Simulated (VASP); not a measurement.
# CsI in VASP: a series of runs

Aim: see how the results for CsI move with the level of theory and the settings. Levels: PBEsol, r2SCAN. Tasks: single point.

Everything below comes from runs of VASP 6.6.1. Logs are shortened: lines on timing, memory, paths and dates and some standing lists are left out, and cuts for length are marked.

### 1 The cell of the first run

Symmetry: Pm-3m, No. 221, cubic system. The conventional cell has a = 4.745 Å, b = 4.745 Å, c = 4.745 Å, α = 90.00°, β = 90.00°, γ = 90.00°. Within 5.4 Å of Cs (site symmetry m-3m) lie 8 I at 4.11 Å and 6 Cs at 4.74 Å. I (site symmetry m-3m) has 8 Cs at 4.11 Å and 6 I at 4.74 Å within 5.4 Å.

### 2 Single point, PBEsol (strained)

INCAR

```
PREC     = Accurate       # precision mode
ENCUT    = 500            # plane-wave cutoff, eV
EDIFF    = 1E-6           # SCF threshold, eV
ISMEAR   = 0              # smearing method
SIGMA    = 0.02           # smearing width, eV
LREAL    = F              # projectors in reciprocal space
LASPH    = T              # aspherical terms in the spheres
NELM     = 120            # most SCF steps
ALGO     = Normal         # electronic algorithm
ISIF     = 2              # what is computed and relaxed
LWAVE    = F              # write WAVECAR
LCHARG   = T              # write CHGCAR
GGA      = PS             # functional
LELF     = T              # ELF
LVHAR    = T            
NBANDS   = 15             # bands
GGA_COMPAT= F
```

KPOINTS

```
Automatic mesh
0
Gamma
  6 6 6
```

POSCAR

```
CsI
1.0
    4.7446186320      0.0000000000      0.0000000000
    0.0000000000      4.7446186320      0.0000000000
    0.0000000000      0.0000000000      4.7446186320
Cs I
1 1
Direct
    0.0000000000      0.0000000000      0.0000000000
    0.5000000000      0.5000000000      0.5000000000
```

Potentials or basis: VASP PAW PBE potentials, release 64 (Cs_sv, I).

Command:

```bash
$ cat potpaw_PBE.64/Cs_sv/POTCAR potpaw_PBE.64/I/POTCAR > POTCAR
$ mpirun -np 1 vasp_std > vasp.out
```

OUTCAR:

```text
PREC = Accurate
   ENCUT = 500
   EDIFF = 1E-6
   ISMEAR = 0
   LREAL = F
   LASPH = T
   NELM = 120
   ISIF = 2
   GGA = PS

 ion  position               nearest neighbor table
   1  0.000  0.000  0.000-
   2  0.500  0.500  0.500-

  LATTYP: Found a simple cubic cell.
 ALAT       =     4.7446186320

  Lattice vectors:

 A1 = (   4.7446186320,   0.0000000000,   0.0000000000)
 A2 = (   0.0000000000,   4.7446186320,   0.0000000000)
 A3 = (   0.0000000000,   0.0000000000,   4.7446186320)

Analysis of symmetry for initial positions (statically):
=====================================================================
 Subroutine PRICEL returns:
 Original cell was already a primitive cell.

 Routine SETGRP: Setting up the symmetry group for a
 simple cubic supercell.

 Subroutine GETGRP returns: Found 48 space group operations
 (whereof 48 operations were pure point group operations)
 out of a pool of 48 trial point group operations.

The static configuration has the point symmetry O_h .

Analysis of symmetry for dynamics (positions and initial velocities):
=====================================================================
 Subroutine PRICEL returns:
 Original cell was already a primitive cell.

 Routine SETGRP: Setting up the symmetry group for a
 simple cubic supercell.

 Subroutine GETGRP returns: Found 48 space group operations
 (whereof 48 operations were pure point group operations)
 out of a pool of 48 trial point group operations.

The dynamic configuration has the point symmetry O_h .

 Subroutine INISYM returns: Found 48 space group operations
 (whereof 48 operations are pure point group operations),
 and found     1 'primitive' translations

----------------------------------------------------------------------------------------

                                     Primitive cell

  volume of cell :     106.8080

  direct lattice vectors                    reciprocal lattice vectors
     4.744618632  0.000000000  0.000000000     0.210765096  0.000000000  0.000000000
     0.000000000  4.744618632  0.000000000     0.000000000  0.210765096  0.000000000
     0.000000000  0.000000000  4.744618632     0.000000000  0.000000000  0.210765096

  length of vectors
     4.744618632  4.744618632  4.744618632     0.210765096  0.210765096  0.210765096

  position of ions in fractional coordinates (direct lattice)
     0.000000000  0.000000000  0.000000000
     0.500000000  0.500000000  0.500000000

  ion indices of the primitive-cell ions
   primitive index   ion index
                 1           1
                 2           2

----------------------------------------------------------------------------------------

 KPOINTS: Automatic mesh

Automatic generation of k-mesh.
 Grid dimensions read from file:
 generate k-points for:    6    6    6

 Generating k-lattice:

  Cartesian coordinates                     Fractional coordinates (reciprocal lattice)
     0.035127516  0.000000000  0.000000000     0.166666667  0.000000000  0.000000000
     0.000000000  0.035127516  0.000000000     0.000000000  0.166666667  0.000000000
     0.000000000  0.000000000  0.035127516     0.000000000  0.000000000  0.166666667

  Length of vectors
     0.035127516  0.035127516  0.035127516

  Shift w.r.t. Gamma in fractional coordinates (k-lattice)
     0.000000000  0.000000000  0.000000000

 Subroutine IBZKPT returns following result:
 ===========================================

 Found     20 irreducible k-points:

 Following reciprocal coordinates:
            Coordinates               Weight
  0.000000  0.000000  0.000000      1.000000
  0.166667  0.000000  0.000000      6.000000
  0.333333  0.000000  0.000000      6.000000
  0.500000  0.000000  0.000000      3.000000
  0.166667  0.166667  0.000000     12.000000
  0.333333  0.166667  0.000000     24.000000
[... 12 lines left out ...]
  0.500000  0.500000  0.333333      6.000000
  0.500000  0.500000  0.500000      1.000000
   k-points           NKPTS =     20   k-points in BZ     NKDIM =     20   number of bands    NBANDS=     15
   number of dos      NEDOS =    301   number of ions     NIONS =      2
   total plane-waves  NPLWV =  46656
   dimension x,y,z NGX =    36 NGY =   36 NGZ =   36
   dimension x,y,z NGXF=    72 NGYF=   72 NGZF=   72
   ions per type =               1   1
   NGX,Y,Z   is equivalent  to a cutoff of  12.61, 12.61, 12.61 a.u.
   NGXF,Y,Z  is equivalent  to a cutoff of  25.23, 25.23, 25.23 a.u.
 SYSTEM =  unknown system
   PREC   = accura    normal or accurate (medium, high low for compatibility)
   ISTART =      0    job   : 0-new  1-cont  2-samecut
   ICHARG =      2    charge: 1-file 2-atom 10-const
   ISPIN  =      1    spin polarized calculation?
   LNONCOLLINEAR =      F non collinear calculations
   LSORBIT =      F    spin-orbit coupling
   LASPH  =      T    aspherical Exc in radial PAW
   ENCUT  =  500.0 eV  36.75 Ry    6.06 a.u.   8.65  8.65  8.65*2*pi/ulx,y,z
[... 60 lines left out ...]
      2     -10.4602      2.00000
      3      -7.1460      2.00000
      4      -7.1460      2.00000
      5      -7.1460      2.00000
      6      -0.0295      2.00000
      7      -0.0295      2.00000
      8      -0.0295      2.00000
      9       3.4589      0.00000
     10       4.3131      0.00000
     11       4.3131      0.00000
     12       7.5670      0.00000
     13       7.5670      0.00000
     14       7.5670      0.00000
     15       9.8833      0.00000

 k-point     2 :       0.1667    0.0000    0.0000
  band No.  band energies     occupation
      1     -20.4485      2.00000
      2     -10.4582      2.00000
      3      -7.1807      2.00000
      4      -7.1358      2.00000
      5      -7.1358      2.00000
      6      -0.4228      2.00000
      7      -0.0514      2.00000
      8      -0.0514      2.00000
      9       3.9954      0.00000
     10       4.4647      0.00000
     11       4.8049      0.00000
     12       7.4814      0.00000
     13       7.4814      0.00000
     14       7.6771      0.00000
     15       8.8193      0.00000

 k-point     3 :       0.3333    0.0000    0.0000
  band No.  band energies     occupation
      1     -20.4412      2.00000
      2     -10.4554      2.00000
      3      -7.2439      2.00000
      4      -7.1154      2.00000
      5      -7.1154      2.00000
      6      -1.0184      2.00000
      7      -0.0969      2.00000
      8      -0.0969      2.00000
      9       4.8778      0.00000
     10       5.0924      0.00000
     11       5.8479      0.00000
     12       7.4640      0.00000
     13       7.4640      0.00000
     14       7.4935      0.00000
     15       7.9464      0.00000

 k-point     4 :       0.5000    0.0000    0.0000
  band No.  band energies     occupation
      1     -20.4375      2.00000
      2     -10.4545      2.00000
      3      -7.2723      2.00000
      4      -7.1051      2.00000
      5      -7.1051      2.00000
      6      -1.2639      2.00000
      7      -0.1204      2.00000
      8      -0.1204      2.00000
      9       5.2225      0.00000
     10       5.9548      0.00000
     11       6.2144      0.00000
     12       6.8285      0.00000
     13       7.5735      0.00000
     14       7.5735      0.00000
     15       8.1218      0.00000
[... 235 lines left out ...]
 k-point    18 :       0.5000    0.3333    0.3333
  band No.  band energies     occupation
      1     -20.4175      2.00000
      2     -10.3017      2.00000
      3      -7.3538      2.00000
      4      -7.2953      2.00000
      5      -7.2770      2.00000
      6      -0.9074      2.00000
      7      -0.8130      2.00000
      8      -0.6486      2.00000
      9       5.6116      0.00000
     10       6.0160      0.00000
     11       6.2232      0.00000
     12       7.1899      0.00000
     13       7.4990      0.00000
     14       7.5361      0.00000
     15       9.3006      0.00000

 k-point    19 :       0.5000    0.5000    0.3333
  band No.  band energies     occupation
      1     -20.4142      2.00000
      2     -10.2798      2.00000
      3      -7.3498      2.00000
      4      -7.3498      2.00000
      5      -7.2708      2.00000
      6      -0.9311      2.00000
      7      -0.9311      2.00000
      8      -0.7813      2.00000
      9       5.8281      0.00000
     10       6.4347      0.00000
     11       6.4347      0.00000
     12       6.7151      0.00000
     13       7.9348      0.00000
     14       7.9348      0.00000
     15       9.3290      0.00000

 k-point    20 :       0.5000    0.5000    0.5000
  band No.  band energies     occupation
      1     -20.4111      2.00000
      2     -10.2613      2.00000
      3      -7.3321      2.00000
      4      -7.3321      2.00000
      5      -7.3321      2.00000
      6      -1.0026      2.00000
      7      -1.0026      2.00000
      8      -1.0026      2.00000
      9       6.7888      0.00000
     10       6.7888      0.00000
     11       6.7888      0.00000
     12       7.3816      0.00000
     13       7.3816      0.00000
     14       7.3816      0.00000
     15       9.3382      0.00000

------------------------ aborting loop because EDIFF is reached ----------------------------------------

  FORCE on cell =-STRESS in cart. coord.  units (eV):
  Direction    XX          YY          ZZ          XY          YZ          ZX
  --------------------------------------------------------------------------------------
  -------------------------------------------------------------------------------------
  Total       -0.8593994     -0.8593994     -0.8593994     -0.0000000     -0.0000000      0.0000000
  in kB      -12.8914480    -12.8914480    -12.8914480     -0.0000000     -0.0000000      0.0000000
  external PRESSURE =     -12.8914480 kB  Pullay stress =       0.0000000 kB

 VOLUME and BASIS-vectors are now :
 -----------------------------------------------------------------------------
  energy-cutoff  :      500.00
  volume of cell :      106.81
      direct lattice vectors                 reciprocal lattice vectors
     4.744618632  0.000000000  0.000000000     0.210765096  0.000000000  0.000000000
     0.000000000  4.744618632  0.000000000     0.000000000  0.210765096  0.000000000
     0.000000000  0.000000000  4.744618632     0.000000000  0.000000000  0.210765096

 POSITION                                       TOTAL-FORCE (eV/Angst)
 -----------------------------------------------------------------------------------
      0.00000      0.00000      0.00000         0.000000      0.000000      0.000000
      2.37231      2.37231      2.37231         0.000000      0.000000      0.000000
 -----------------------------------------------------------------------------------
    total drift:                                0.000000      0.000000      0.000000

  FREE ENERGIE OF THE ION-ELECTRON SYSTEM (eV)
  ---------------------------------------------------
  free  energy   TOTEN  =        -5.7050776895 eV

  energy  without entropy=       -5.7050776895  energy(sigma->0) =       -5.70507769
```

Run time: 51 s. Hardware: 1 thread of Intel Xeon 8259CL, shared host; peak memory 0.22 GiB.

Results:

| Property | Result |
| --- | --- |
| Free energy | -5.7051 eV |
| Pressure | -1.3 GPa |
| Band gap on the k mesh | 3.39 eV (least direct gap 3.49 eV) |

Levels at points of the mesh, in eV from the valence-band top:
```csv
k point,band 4,band 5,band 6,band 7,band 8,band 9,band 10,band 11,band 12,band 13
"(0.00, 0.00, 0.00)",-7.22,-7.22,-0.10,-0.10,-0.10,3.39,4.24,4.24,7.50,7.50
"(0.50, 0.00, 0.00)",-7.18,-7.18,-1.34,-0.19,-0.19,5.15,5.88,6.14,6.76,7.50
"(0.50, 0.50, 0.00)",-7.47,-7.15,-0.78,-0.78,0.00,4.14,4.77,6.00,6.00,8.87
"(0.50, 0.50, 0.50)",-7.40,-7.40,-1.07,-1.07,-1.07,6.72,6.72,6.72,7.31,7.31
```

Caveat: the cell differs from its parent crystal (strained); the PAW data sets were made with another functional, which shifts forces and pressure a little; spin-orbit coupling is left out, which moves the levels of the heavy elements.

### 3 Single point, PBEsol (strained)

INCAR

```
PREC = Accurate ; ENCUT = 500
EDIFF = 1E-6 ; ISMEAR = 0
SIGMA = 0.02 ; LREAL = F
LASPH = T ; NELM = 120
ALGO = Normal ; ISIF = 2
LWAVE = F ; LCHARG = F
GGA = PS ; NBANDS = 15
GGA_COMPAT = F
```

KPOINTS

```
regular mesh
0
Gamma
  6 6 6
```

POSCAR

```
CsI
1.0
    4.7722471670      0.0000000000      0.0000000000
    0.0000000000      4.7722471670      0.0000000000
    0.0000000000      0.0000000000      4.7722471670
Cs I
1 1
Direct
    0.0000000000      0.0000000000      0.0000000000
    0.5000000000      0.5000000000      0.5000000000
```

Potentials or basis: VASP PAW PBE potentials, release 64 (Cs_sv, I).

Command:

```bash
$ cat potpaw_PBE.64/Cs_sv/POTCAR potpaw_PBE.64/I/POTCAR > POTCAR
$ mpirun -np 1 vasp_std > vasp.out
```

Wall time 30 s (1 thread of AMD EPYC 9R14 (Zen 4), shared host); peak memory 0.18 GiB.

It converged, with:

```
Free energy            : -5.6896 eV
Pressure               : -1.4 GPa
Band gap on the k mesh : 3.35 eV (least direct gap 3.45 eV)
```

Levels at points of the mesh, in eV from the valence-band top:
| k point | band 5 | band 6 | band 7 | band 8 | band 9 | band 10 | band 11 | band 12 |
| --- | --- | --- | --- | --- | --- | --- | --- | --- |
| (0.00, 0.00, 0.00) | -7.25 | -0.10 | -0.10 | -0.10 | 3.35 | 4.26 | 4.26 | 7.46 |
| (0.50, 0.00, 0.00) | -7.21 | -1.30 | -0.18 | -0.18 | 5.15 | 5.82 | 6.07 | 6.76 |
| (0.50, 0.50, 0.00) | -7.18 | -0.77 | -0.77 | 0.00 | 4.14 | 4.76 | 5.99 | 5.99 |
| (0.50, 0.50, 0.50) | -7.42 | -1.04 | -1.04 | -1.04 | 6.67 | 6.67 | 6.67 | 7.24 |

Caveat: the cell differs from its parent crystal (strained); the PAW data sets were made with another functional, which shifts forces and pressure a little; spin-orbit coupling is left out, which moves the levels of the heavy elements. A k mesh can miss the band edges.

### 4 Single point, r2SCAN (strained)

POSCAR

```
CsI
1.0
    4.4412527510      0.0000000000      0.0000000000
    0.0000000000      4.4412527510      0.0000000000
    0.0000000000      0.0000000000      4.4412527510
Cs I
1 1
Direct
    0.0000000000      0.0000000000      0.0000000000
    0.5000000000      0.5000000000      0.5000000000
```

INCAR.step1

```
SYSTEM = CsI
PREC     = Accurate       ! precision mode
ENCUT    = 550            ! plane-wave cutoff, eV
ISMEAR   = 0              ! smearing method
SIGMA    = 0.02           ! smearing width, eV
LREAL    = .False.        ! projectors in reciprocal space
LASPH    = .True.         ! aspherical terms in the spheres
NELM     = 120            ! most SCF steps
NBANDS   = 15             ! bands
GGA      = PE             ! functional
ALGO     = Normal         ! electronic algorithm
EDIFF    = 1E-5           ! SCF threshold, eV
LWAVE    = .True.         ! write WAVECAR
LCHARG   = .False.        ! write CHGCAR
GGA_COMPAT= .False.
```

INCAR.step2

```
SYSTEM = CsI
PREC     = Accurate       ! precision mode
ENCUT    = 550            ! plane-wave cutoff, eV
EDIFF    = 1E-6           ! SCF threshold, eV
ISMEAR   = 0              ! smearing method
SIGMA    = 0.02           ! smearing width, eV
LREAL    = .False.        ! projectors in reciprocal space
LASPH    = .True.         ! aspherical terms in the spheres
NELM     = 120            ! most SCF steps
ALGO     = Normal         ! electronic algorithm
ISIF     = 2              ! what is computed and relaxed
LWAVE    = .False.        ! write WAVECAR
LCHARG   = .True.         ! write CHGCAR
METAGGA  = R2SCAN         ! meta-GGA
LMIXTAU  = .True.       
LELF     = .True.         ! ELF
LVHAR    = .True.       
NBANDS   = 15             ! bands
ISTART   = 1            
GGA_COMPAT= .False.
```

KPOINTS

```
Automatic mesh
0
Gamma
  6 6 6
  0 0 0
```

Command:

```bash
$ cat potpaw_PBE.64/Cs_sv/POTCAR potpaw_PBE.64/I/POTCAR > POTCAR
$ cp INCAR.step1 INCAR
$ mpirun -np 1 vasp_std > vasp.out
$ cp INCAR.step2 INCAR
$ mpirun -np 1 vasp_std > vasp.out
```

Wall time 2.4 min (1 thread of AMD EPYC 9R14 (Zen 4), shared host); peak memory 0.2 GiB.

Results (log left out):

```
Free energy            : -53.0691 eV
Pressure               : 1.9 GPa
Band gap on the k mesh : 4.47 eV (least direct gap 4.54 eV)
```

Levels at points of the mesh, in eV from the valence-band top:
| k point | band 4 | band 5 | band 6 | band 7 | band 8 | band 9 | band 10 | band 11 | band 12 | band 13 |
| --- | --- | --- | --- | --- | --- | --- | --- | --- | --- | --- |
| (0.00, 0.00, 0.00) | -7.19 | -7.19 | -0.07 | -0.07 | -0.07 | 4.47 | 4.47 | 4.94 | 8.57 | 8.57 |
| (0.50, 0.00, 0.00) | -7.10 | -7.10 | -1.76 | -0.29 | -0.29 | 5.61 | 7.29 | 7.55 | 7.73 | 8.84 |
| (0.50, 0.50, 0.00) | -7.67 | -7.05 | -0.93 | -0.93 | 0.00 | 4.74 | 5.56 | 6.68 | 6.68 | 10.62 |
| (0.50, 0.50, 0.50) | -7.51 | -7.51 | -1.54 | -1.54 | -1.54 | 8.05 | 8.05 | 8.05 | 8.94 | 8.94 |

Caveat: the cell differs from its parent crystal (strained); the PAW data sets were made with another functional, which shifts forces and pressure a little; spin-orbit coupling is left out, which moves the levels of the heavy elements. A k mesh can miss the band edges.

### 5 Single point, PBEsol (strained)

INCAR

```
SYSTEM = CsI
  PREC = Accurate
  ENCUT = 500
  EDIFF = 1E-6
  ISMEAR = 0
  SIGMA = 0.02
  LREAL = .FALSE.
  LASPH = .TRUE.
  NELM = 120
  ALGO = Normal
  ISIF = 2
  LWAVE = .FALSE.
  LCHARG = .FALSE.
  GGA = PS
  NBANDS = 15
  GGA_COMPAT = .FALSE.
```

KPOINTS

```
Automatic mesh
0
G
  6 6 6
  0 0 0
```

POSCAR

```
CsI
1.0
    4.4830837230      0.0000000000      0.0000000000
    0.0000000000      4.4145832230      0.0000000000
    0.0000000000      0.0000000000      4.4830837230
Cs I
1 1
Direct
    0.0000000000      0.0000000000      0.0000000000
    0.5000000000      0.5000000000      0.5000000000
```

Command:

```bash
$ cat potpaw_PBE.64/Cs_sv/POTCAR potpaw_PBE.64/I/POTCAR > POTCAR
$ mpirun -np 1 vasp_std > vasp.out
```

Run time: 45 s. Hardware: 1 thread of AMD EPYC 9R14 (Zen 4), shared host; peak memory 0.18 GiB.

Results (log left out):

```yaml
Free_energy: -5.7689 eV
Pressure: 0.5 GPa
Band_gap_on_the_k_mesh: 3.86 eV (least direct gap 3.94 eV)
```

Stress tensor (GPa, compression positive):
```
0.41 0.00 0.00
0.00 0.69 0.00
0.00 0.00 0.41
```

Levels at points of the mesh, in eV from the valence-band top:
| k point | band 6 | band 7 | band 8 | band 9 | band 10 | band 11 |
| --- | --- | --- | --- | --- | --- | --- |
| (0.00, 0.00, 0.00) | -0.15 | -0.15 | -0.07 | 3.86 | 3.88 | 3.95 |
| (0.50, 0.00, 0.00) | -1.83 | -0.38 | -0.28 | 5.00 | 6.56 | 6.64 |
| (0.00, 0.50, 0.00) | -1.84 | -0.36 | -0.36 | 5.04 | 6.59 | 6.62 |
| (0.50, 0.50, 0.00) | -1.00 | -0.95 | -0.07 | 4.06 | 4.75 | 5.93 |
| (0.50, 0.00, 0.50) | -0.96 | -0.96 | 0.00 | 4.04 | 4.86 | 6.09 |
| (0.50, 0.50, 0.50) | -1.59 | -1.57 | -1.57 | 7.21 | 7.21 | 7.30 |

Caveat: the cell differs from its parent crystal (strained); the PAW data sets were made with another functional, which shifts forces and pressure a little; spin-orbit coupling is left out, which moves the levels of the heavy elements. A k mesh can miss the band edges.

### 6 Summary

```tsv
level	cell	cutoff (eV)	gap on the mesh (eV)	pressure (GPa)
PBEsol	a = 4.745 Å, 2 atoms	500	3.39	-1.3
PBEsol	a = 4.772 Å, 2 atoms	500	3.35	-1.4
r2SCAN	a = 4.441 Å, 2 atoms	550	4.47	1.9
PBEsol	a = 4.483, b = 4.415 Å, 2 atoms	500	3.86	0.5
```

Alike in all rows: task single point; potentials or basis VASP PAW PBE potentials, release 64 (Cs_sv, I); no spin polarisation; k mesh 6 × 6 × 6; smearing gaussian 0.02 eV.

Caveats: the PAW data sets were made with another functional, which shifts forces and pressure a little; spin-orbit coupling is left out, which moves the levels of the heavy elements.

Absolute energies hang on the potentials; compare differences alone.
